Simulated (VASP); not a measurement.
Crystal: Al3Cl.

```
Al Cl
1.0
     0.00000    3.42892    3.42892
     3.42892    0.00000    3.42892
     3.42892    3.42892    0.00000
Al Cl
3 1
Cartesian
  1.7145 1.7145 1.7145
  5.1434 5.1434 5.1434
  3.4289 3.4289 3.4289
  0.0000 0.0000 0.0000
```

The cell was generated, and may not be a known phase.

- Program: VASP 6.6.1
- Task: relaxation of cell and atoms
- Functional: PBE
- Potentials or basis: VASP PAW PBE potentials, release 64 (Al, Cl)
- Cutoff: 500 eV
- k mesh: 5 × 5 × 5
- Occupations: gaussian, width 0.2 eV
- Spin: no spin polarisation

At the start: pressure -1.5 GPa; volume 20.16 Å³/atom.

Question: How do energy, volume and symmetry change on relaxing?

Answer: Over 3 steps the energy falls by 4.7 meV/atom and the volume is 19.21 Å³/atom (-4.7 %); space group Fm-3m (No. 225, to 0.1 Å) before and after.

Step by step:
```csv
step,energy change (eV),largest force (eV/Å),pressure (GPa),volume (Å³)
1,0.0000,0.0000,-1.54,80.63
2,-0.0155,0.0000,-0.67,78.39
3,-0.0189,0.0000,-0.02,76.86
```

Final structure:
```
CELL_PARAMETERS angstrom
0.00000 3.37461 3.37461
3.37461 0.00000 3.37461
3.37461 3.37461 0.00000
ATOMIC_POSITIONS crystal
Al 0.25000 0.25000 0.25000
Al 0.75000 0.75000 0.75000
Al 0.50000 0.50000 0.50000
Cl 0.00000 0.00000 0.00000
```

Run time: the PBE cell relaxation behind this (4 atoms in its input) took 21 s (wall time) on one MPI rank of Intel Xeon (Emerald Rapids). The command was `mpirun -np 1 vasp_std > vasp.out`. The host was shared, so the time is rough.
